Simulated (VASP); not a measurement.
Input of a VASP 6.6.1 run:

Contents of INCAR:

```
SYSTEM = V
ALGO     = Normal         ! electronic algorithm
EDIFF    = 1E-8           ! SCF threshold, eV
ENCUT    = 520            ! plane-wave cutoff, eV
GGA      = PE             ! functional
ISIF     = 2              ! what is computed and relaxed
ISMEAR   = -1             ! smearing method
ISPIN    = 2              ! spin polarisation
LASPH    = .True.         ! aspherical terms in the spheres
LCHARG   = .False.        ! write CHGCAR
LEFG     = .True.       
LMAXMIX  = 4              ! l up to which the mixer works
LORBIT   = 11             ! projections on sites
LREAL    = .False.        ! projectors in reciprocal space
LWAVE    = .False.        ! write WAVECAR
MAGMOM   = 1.5            ! initial moments
NBANDS   = 16             ! bands
NELM     = 150            ! most SCF steps
PREC     = Accurate       ! precision mode
SIGMA    = 0.08           ! smearing width, eV
```

Contents of KPOINTS:

```
k-points
0
Gamma
  14 14 14
  0 0 0
```

File POSCAR:

```
V
1.0
    2.4487986509      0.0122439932      0.0122439932
    0.0122439932      2.4487986509      0.0122439932
    0.0122439932      0.0122439932      2.4487986509
V
1
Direct
    0.0000000000      0.0000000000      0.0000000000
```

Potentials or basis: VASP PAW PBE potentials, release 64 (V_sv).

Command:

```console
$ cat potpaw_PBE.64/V_sv/POTCAR > POTCAR
$ mpirun -np 1 vasp_std > vasp.out
```

Task: Estimate the pressure.

Result: 0.3 GPa.

Task: What does it give for the net moment?

Result: 0.00 μB per cell.

Stress tensor (GPa, compression positive):
```
0.31 1.32 1.32
1.32 0.31 1.32
1.32 1.32 0.31
```

Caveat: the cell differs from its parent crystal (equal xy, yz and zx shear strains of +1 %); without QUAD_EFG the Cq values of the log hold for a quadrupole moment of 1 mb, not for the nuclei.

Run time: the VASP run behind this needed 86 s (wall time) on one MPI rank of Intel Xeon Platinum 8259CL (Skylake/Cascade Lake). The host was shared, so the time is rough.
